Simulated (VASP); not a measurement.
# OsF2 in VASP: further runs

OsF2 is run at these levels: PBE, r2SCAN; tasks: single point.

Program: VASP 6.6.1. These are calculated values, not measurements. Logs are shortened: lines on timing, memory, paths and dates and some standing lists are left out, and cuts for length are marked.

### 1 The cell of the first run

The cell holds a slab with vacuum, 3 atoms: a = 2.621 Å, b = 2.621 Å, c = 30.752 Å, α = 90.00°, β = 90.00°, γ = 120.00°.

### 2 Single point, PBE

Contents of INCAR:

```
SYSTEM = OsF2
ALGO = Normal ; DIPOL = 0.5 0.5 0.293
EDIFF = 1E-7 ; ENCUT = 520
GGA = PE ; IDIPOL = 3
ISIF = 2 ; ISMEAR = -1
LASPH = .True. ; LCHARG = .False.
LDIPOL = .True. ; LREAL = .False.
LWAVE = .False. ; NBANDS = 18
NELM = 80 ; PREC = Accurate
SIGMA = 0.02
```

Contents of KPOINTS:

```
k-points
0
Gamma
  12 12 1
  0 0 0
```

Contents of POSCAR:

```
OsF2
1.0
    2.6214149637      0.0000000000      0.0000000000
   -1.3107074818      2.2702119524      0.0000000000
    0.0000000000      0.0000000000     30.7517640348
Os F
1 2
Direct
    0.3333333333      0.6666666667      0.2926661375
    0.6666666667      0.3333333333      0.3484942638
    0.6666666667      0.3333333333      0.2368380112
```

Potentials or basis: VASP PAW PBE potentials, release 64 (Os, F).

Started as:

```sh
> cat potpaw_PBE.64/Os/POTCAR potpaw_PBE.64/F/POTCAR > POTCAR
> mpirun -np 1 vasp_std > vasp.out
```

OUTCAR:

```text
SYSTEM = OsF2
   EDIFF = 1E-7
   ENCUT = 520
   GGA = PE
   ISIF = 2
   ISMEAR = -1
   LASPH = .True.
   LREAL = .False.
   NELM = 80
   PREC = Accurate

 ion  position               nearest neighbor table
   1  0.333  0.667  0.293-   2 2.29   3 2.29   2 2.29   3 2.29   2 2.29   3 2.29
   2  0.667  0.333  0.348-   1 2.29   1 2.29   1 2.29
   3  0.667  0.333  0.237-   1 2.29   1 2.29   1 2.29

  LATTYP: Found a hexagonal cell.
 ALAT       =     2.6214149637
 C/A-ratio  =    11.7309790554

  Lattice vectors:

 A1 = (   2.6214149637,   0.0000000000,   0.0000000000)
 A2 = (  -1.3107074818,   2.2702119524,   0.0000000000)
 A3 = (   0.0000000000,   0.0000000000,  30.7517640348)

Analysis of symmetry for initial positions (statically):
=====================================================================
 Subroutine PRICEL returns:
 Original cell was already a primitive cell.

 Routine SETGRP: Setting up the symmetry group for a
 hexagonal supercell.

 Subroutine GETGRP returns: Found 12 space group operations
 (whereof  6 operations were pure point group operations)
 out of a pool of 24 trial point group operations.

The static configuration has the point symmetry C_3v.
 The point group associated with its full space group is D_3h.

Analysis of symmetry for dynamics (positions and initial velocities):
=====================================================================
 Subroutine PRICEL returns:
 Original cell was already a primitive cell.

 Routine SETGRP: Setting up the symmetry group for a
 hexagonal supercell.

 Subroutine GETGRP returns: Found 12 space group operations
 (whereof  6 operations were pure point group operations)
 out of a pool of 24 trial point group operations.

The dynamic configuration has the point symmetry C_3v.
 The point group associated with its full space group is D_3h.

 Subroutine INISYM returns: Found 12 space group operations
 (whereof  6 operations are pure point group operations),
 and found     1 'primitive' translations

----------------------------------------------------------------------------------------

                                     Primitive cell

  volume of cell :     183.0089

  direct lattice vectors                    reciprocal lattice vectors
     2.621414964  0.000000000  0.000000000     0.381473370  0.220243753  0.000000000
    -1.310707482  2.270211952  0.000000000     0.000000000  0.440487506  0.000000000
     0.000000000  0.000000000 30.751764035     0.000000000  0.000000000  0.032518460

  length of vectors
     2.621414964  2.621414964 30.751764035     0.440487506  0.440487506  0.032518460

  position of ions in fractional coordinates (direct lattice)
     0.333333333  0.666666667  0.292666137
     0.666666667  0.333333333  0.348494264
     0.666666667  0.333333333  0.236838011

  ion indices of the primitive-cell ions
   primitive index   ion index
                 1           1
                 2           2
                 3           3

----------------------------------------------------------------------------------------

 KPOINTS: k-points

Automatic generation of k-mesh.
 Grid dimensions read from file:
 generate k-points for:   12   12    1

 Generating k-lattice:

  Cartesian coordinates                     Fractional coordinates (reciprocal lattice)
     0.031789447  0.018353646  0.000000000     0.083333333  0.000000000  0.000000000
     0.000000000  0.036707292  0.000000000     0.000000000  0.083333333  0.000000000
     0.000000000  0.000000000  0.032518460     0.000000000  0.000000000  1.000000000

  Length of vectors
     0.036707292  0.036707292  0.032518460

  Shift w.r.t. Gamma in fractional coordinates (k-lattice)
     0.000000000  0.000000000  0.000000000

 Subroutine IBZKPT returns following result:
 ===========================================

 Found     19 irreducible k-points:

 Following reciprocal coordinates:
            Coordinates               Weight
  0.000000  0.000000  0.000000      1.000000
  0.083333  0.000000  0.000000      6.000000
  0.166667 -0.000000  0.000000      6.000000
  0.250000 -0.000000  0.000000      6.000000
  0.333333  0.000000  0.000000      6.000000
  0.416667 -0.000000  0.000000      6.000000
[... 11 lines left out ...]
  0.333333  0.250000  0.000000     12.000000
  0.333333  0.333333  0.000000      2.000000
   k-points           NKPTS =     19   k-points in BZ     NKDIM =     19   number of bands    NBANDS=     18
   number of dos      NEDOS =    301   number of ions     NIONS =      3
   total plane-waves  NPLWV =  96000
   dimension x,y,z NGX =    20 NGY =   20 NGZ =  240
   dimension x,y,z NGXF=    40 NGYF=   40 NGZF=  480
   ions per type =               1   2
   NGX,Y,Z   is equivalent  to a cutoff of  12.68, 12.68, 12.97 a.u.
   NGXF,Y,Z  is equivalent  to a cutoff of  25.37, 25.37, 25.95 a.u.
 SYSTEM =  OsF2
   PREC   = accura    normal or accurate (medium, high low for compatibility)
   ISTART =      0    job   : 0-new  1-cont  2-samecut
   ICHARG =      2    charge: 1-file 2-atom 10-const
   ISPIN  =      1    spin polarized calculation?
   LNONCOLLINEAR =      F non collinear calculations
   LSORBIT =      F    spin-orbit coupling
   LASPH  =      T    aspherical Exc in radial PAW
   ENCUT  =  520.0 eV  38.22 Ry    6.18 a.u.   4.87  4.87 57.18*2*pi/ulx,y,z
   NELM   =     80;   NELMIN=  2; NELMDL= -5     # of ELM steps
   EDIFF  = 0.1E-06   stopping-criterion for ELM
   LREAL  =      F    real-space projection
   EDIFFG = 0.1E-05   stopping-criterion for IOM
   NSW    =      0    number of steps for IOM
   IBRION =     -1    ionic relax: 0-MD 1-quasi-New 2-CG
   NFREE  =      0    steps in history (QN), initial steepest desc. (CG)
   ISIF   =      2    stress and relaxation
   ISYM   =      2    0-nonsym 1-usesym 2-fastsym
   POTIM  = 0.5000    time-step for ionic-motion
   TEBEG  =    0.0;   TEEND  =   0.0 temperature during run
   PSTRESS=    0.0 pullay stress
   NELECT =      22.0000    total number of electrons
   NUPDOWN=      -1.0000    fix difference up-down
   EMIN   =  10.00;   EMAX   =-10.00  energy-range for DOS
   EFERMI =   0.00;   METHOD = LEGACY
   ISMEAR =    -1;   SIGMA  =   0.02  broadening in eV -4-tet -1-fermi 0-gaus
   EFERMI_NEDOS =   21; number of points for ismear=-14 and -15
   IALGO  =     38    algorithm
   IMIX   =      4    mixing-type and parameters
     AMIX     =   0.40;   BMIX     =  1.00
     AMIX_MAG =   1.60;   BMIX_MAG =  1.00
  volume/ion in A,a.u.               =      61.00       411.67
  Fermi-wavevector in a.u.,A,eV,Ry     =   0.807963  1.526829  8.881948  0.652805
  Thomas-Fermi vector in A             =   1.916680
   LORBIT       =      0    0 simple, 1 ext, 2 COOP (PROOUT), +10 PAW based schemes
   GGA     = PE    functional components
   LHFCALC =     F    Hartree Fock is set to
   AEXX    =    0.0000 exact exchange contribution
   IVDW    =     0    specifies the selected vdW correction
   LEPSILON=     F    determine dielectric tensor
   LRPA    =     F    only Hartree local field effects (RPA)
 non-spin polarized calculation
  energy-cutoff  :      520.00
  volume of cell :      183.01
 maximum number of plane-waves:      5001
 NGX is ok and might be reduce to    20
   NGX =  9   NGY =  9   NGZ =115

 dipolmoment           0.000000      0.000000      0.000001 electrons x Angstroem

 number of electron      22.0000002 magnetization

 dipolmoment           0.000000      0.000000     -0.000002 electrons x Angstroem

 Free energy of the ion-electron system (eV)
  ---------------------------------------------------
  ext. energy  EPLUGINS =         0.00000000
  ---------------------------------------------------
  free energy    TOTEN  =       -15.48227143 eV

  energy without entropy =      -15.48109433  energy(sigma->0) =      -15.48168288

 E-fermi :  -5.3384     XC(G=0):  -2.4710

 val. band max:       -5.3384595684   @ k =   0.0833   0.0833   0.0000
 cond. band min:      -5.1709902274   @ k =   0.2500   0.2500   0.0000
 fundamental gap:      0.1674693410
 Fermi energy:        -5.3384195444

 k-point     1 :       0.0000    0.0000    0.0000
  band No.  band energies     occupation
      1     -29.3896      2.00000
      2     -29.1234      2.00000
      3     -14.6935      2.00000
      4     -10.7274      2.00000
      5     -10.1156      2.00000
      6      -9.6061      2.00000
[... 10 lines left out ...]
     17       2.1812      0.00000
     18       2.3197      0.00000

 k-point     2 :       0.0833    0.0000    0.0000
  band No.  band energies     occupation
      1     -29.3335      2.00000
      2     -29.0889      2.00000
      3     -14.4124      2.00000
      4     -10.8084      2.00000
      5     -10.0600      2.00000
      6      -9.9190      2.00000
[... 10 lines left out ...]
     17       2.3815      0.00000
     18       2.5576      0.00000

 k-point     3 :       0.1667   -0.0000    0.0000
  band No.  band energies     occupation
      1     -29.1791      2.00000
      2     -28.9929      2.00000
      3     -13.7025      2.00000
      4     -11.0549      2.00000
      5     -10.6354      2.00000
      6      -9.9268      2.00000
[... 10 lines left out ...]
     17       2.9832      0.00000
     18       3.2316      0.00000

 k-point     4 :       0.2500   -0.0000    0.0000
  band No.  band energies     occupation
      1     -28.9643      2.00000
      2     -28.8578      2.00000
      3     -13.0636      2.00000
      4     -11.4845      2.00000
      5     -11.2639      2.00000
      6     -10.2132      2.00000
[... 10 lines left out ...]
     17       3.9883      0.00000
     18       4.2772      0.00000

 k-point     5 :       0.3333    0.0000    0.0000
  band No.  band energies     occupation
      1     -28.7435      2.00000
      2     -28.7175      2.00000
      3     -13.0847      2.00000
      4     -12.0406      2.00000
      5     -11.5884      2.00000
      6     -10.6450      2.00000
[... 10 lines left out ...]
     17       5.3983      0.00000
     18       5.6951      0.00000

 k-point     6 :       0.4167   -0.0000    0.0000
  band No.  band energies     occupation
      1     -28.6111      2.00000
      2     -28.5777      2.00000
      3     -13.3681      2.00000
      4     -12.5000      2.00000
      5     -11.8515      2.00000
      6     -10.8765      2.00000
[... 10 lines left out ...]
     17       6.9533      0.00000
     18       7.2322      0.00000

 k-point     7 :       0.5000   -0.0000    0.0000
  band No.  band energies     occupation
      1     -28.5712      2.00000
      2     -28.5161      2.00000
      3     -13.4909      2.00000
      4     -12.6733      2.00000
      5     -11.9692      2.00000
      6     -10.9495      2.00000
[... 10 lines left out ...]
     17       8.4673      0.00000
     18       8.4746      0.00000

 k-point     8 :       0.0833    0.0833    0.0000
  band No.  band energies     occupation
      1     -29.2283      2.00000
      2     -29.0235      2.00000
      3     -13.9046      2.00000
      4     -10.9645      2.00000
      5     -10.4343      2.00000
      6      -9.9598      2.00000
[... 10 lines left out ...]
     17       2.7825      0.00000
     18       3.0134      0.00000
[... 124 lines left out ...]
     17       6.0040      0.00000
     18       6.3048      0.00000

 k-point    15 :       0.3333    0.1667    0.0000
  band No.  band energies     occupation
      1     -28.5694      2.00000
      2     -28.5187      2.00000
      3     -12.5829      2.00000
      4     -12.3136      2.00000
      5     -11.6838      2.00000
      6     -11.2426      2.00000
[... 10 lines left out ...]
     17       7.2372      0.00000
     18       7.8241      0.00000

 k-point    16 :       0.4167    0.1667    0.0000
  band No.  band energies     occupation
      1     -28.5344      2.00000
      2     -28.4654      2.00000
      3     -12.6875      2.00000
      4     -12.4832      2.00000
      5     -11.7090      2.00000
      6     -11.2078      2.00000
[... 10 lines left out ...]
     17       8.9975      0.00000
     18       9.0460      0.00000

 k-point    17 :       0.2500    0.2500    0.0000
  band No.  band energies     occupation
      1     -28.5688      2.00000
      2     -28.5196      2.00000
      3     -12.0793      2.00000
      4     -12.0511      2.00000
      5     -11.7037      2.00000
      6     -11.4974      2.00000
[... 10 lines left out ...]
     17       7.0332      0.00000
     18       7.6211      0.00000

 k-point    18 :       0.3333    0.2500    0.0000
  band No.  band energies     occupation
      1     -28.5128      2.00000
      2     -28.4360      2.00000
      3     -12.2957      2.00000
      4     -12.0291      2.00000
      5     -11.5341      2.00000
      6     -11.4793      2.00000
[... 10 lines left out ...]
     17       8.7739      0.00000
     18       9.6272      0.00000

 k-point    19 :       0.3333    0.3333    0.0000
  band No.  band energies     occupation
      1     -28.4918      2.00000
      2     -28.4057      2.00000
      3     -12.2764      2.00000
      4     -11.6568      2.00000
      5     -11.5600      2.00000
      6     -11.3930      2.00000
[... 10 lines left out ...]
     17       9.6517      0.00000
     18      10.2810      0.00000

------------------------ aborting loop because EDIFF is reached ----------------------------------------

 vacuum level on the upper side and lower side of the slab       (xc-potential included)        -0.174        -0.165

  FORCE on cell =-STRESS in cart. coord.  units (eV):
  Direction    XX          YY          ZZ          XY          YZ          ZX
  --------------------------------------------------------------------------------------
  -------------------------------------------------------------------------------------
  Total        1.5244355      1.5244355      1.4888463      0.0000000      0.0000000     -0.0000000
  in kB       13.3458865     13.3458865     13.0343158      0.0000000      0.0000000     -0.0000000
  external PRESSURE =      13.2420296 kB  Pullay stress =       0.0000000 kB

 VOLUME and BASIS-vectors are now :
 -----------------------------------------------------------------------------
  energy-cutoff  :      520.00
  volume of cell :      183.01
      direct lattice vectors                 reciprocal lattice vectors
     2.621414964  0.000000000  0.000000000     0.381473370  0.220243753  0.000000000
    -1.310707482  2.270211952  0.000000000     0.000000000  0.440487506  0.000000000
     0.000000000  0.000000000 30.751764035     0.000000000  0.000000000  0.032518460

 POSITION                                       TOTAL-FORCE (eV/Angst)
 -----------------------------------------------------------------------------------
     -0.00000      1.51347      9.00000        -0.000000      0.000000      0.000000
      1.31071      0.75674     10.71681         0.000000      0.000000      0.464251
      1.31071      0.75674      7.28319        -0.000000     -0.000000     -0.464251
 -----------------------------------------------------------------------------------
    total drift:                                0.000001     -0.000000     -0.000009

  FREE ENERGIE OF THE ION-ELECTRON SYSTEM (eV)
  ---------------------------------------------------
  free  energy   TOTEN  =       -15.4822714312 eV

  energy  without entropy=      -15.4810943276  energy(sigma->0) =      -15.48168288

 vacuum level on the upper side and lower side of the slab         2.003         2.002
```

It took 78 s on 1 thread of Oxide Virtual Turin-like, shared host; peak memory 0.28 GiB.

What came out:

```yaml
Free_energy: -15.4823 eV
Largest_force: 0.464 eV/Å
Band_gap_on_the_k_mesh: zero (bands 11 and 12 overlap by 0.87 eV)
```

Forces on the atoms (eV/Å):
```
Os   0.000  0.000  0.000
F    0.000  0.000  0.464
F    0.000  0.000 -0.464
```

Levels at points of the mesh, in eV from the Fermi level:
| k point | band 8 | band 9 | band 10 | band 11 | band 12 | band 13 | band 14 | band 15 |
| --- | --- | --- | --- | --- | --- | --- | --- | --- |
| (0.00, 0.00, 0.00) | -3.55 | -3.55 | -2.04 | -2.04 | 0.50 | 0.50 | 1.07 | 6.50 |
| (0.50, 0.00, 0.00) | -4.21 | -3.83 | -0.80 | 0.40 | 0.79 | 2.64 | 4.95 | 10.08 |

Caveat: spin-orbit coupling is left out, which moves the levels of the heavy elements.

(Part 1 of 2 ends here.)

The gap in the log of VASP goes by the Fermi energy; the results here count the filled bands.